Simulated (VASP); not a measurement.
Input of a VASP 6.6.1 run:

Contents of POSCAR:

```
Ag
1.0
    2.7876619696      0.0000000000      0.0000000000
    0.0000000000      2.7876619696      0.0000000000
    0.0000000000      0.0000000000      2.7876619696
Ag
1
Direct
    0.0000000000      0.0000000000      0.0000000000
```

File INCAR.step1:

```
PREC     = Accurate       # precision mode
ENCUT    = 440            # plane-wave cutoff, eV
ISMEAR   = -1             # smearing method
SIGMA    = 0.05           # smearing width, eV
LREAL    = False          # projectors in reciprocal space
LASPH    = True           # aspherical terms in the spheres
NELM     = 120            # most SCF steps
NBANDS   = 12             # bands
GGA      = PE             # functional
ALGO     = Normal         # electronic algorithm
EDIFF    = 1E-5           # SCF threshold, eV
LWAVE    = True           # write WAVECAR
LCHARG   = False          # write CHGCAR
GGA_COMPAT= False
```

Contents of INCAR.step2:

```
PREC     = Accurate       # precision mode
ENCUT    = 440            # plane-wave cutoff, eV
EDIFF    = 1E-8           # SCF threshold, eV
ISMEAR   = -1             # smearing method
SIGMA    = 0.05           # smearing width, eV
LREAL    = False          # projectors in reciprocal space
LASPH    = True           # aspherical terms in the spheres
NELM     = 120            # most SCF steps
ALGO     = Normal         # electronic algorithm
ISIF     = 2              # what is computed and relaxed
LWAVE    = False          # write WAVECAR
LCHARG   = False          # write CHGCAR
METAGGA  = R2SCAN         # meta-GGA
LMIXTAU  = True         
LEFG     = True         
NBANDS   = 12             # bands
ISTART   = 1            
GGA_COMPAT= False
```

File KPOINTS:

```
regular mesh
0
Gamma
  12 12 12
```

Potentials or basis: VASP PAW PBE potentials, release 64 (Ag).

Run with:

```bash
$ cat potpaw_PBE.64/Ag/POTCAR > POTCAR
$ cp INCAR.step1 INCAR
$ mpirun -np 1 vasp_std > vasp.out
$ cp INCAR.step2 INCAR
$ mpirun -np 1 vasp_std > vasp.out
```

**Question.** Estimate the band gap on the k mesh.

**Answer.** Zero (an odd number of electrons rules out a gap without spin polarisation).

**Question.** What does it give for the pressure?

**Answer.** -4.8 GPa.

Caveat: the cell stands under tension; the PAW data sets were made with another functional, which shifts forces and pressure a little.

Cost: the VASP run behind this needed 49 s (wall time) on one MPI rank of Intel Xeon 8481C. The host was shared with other jobs.
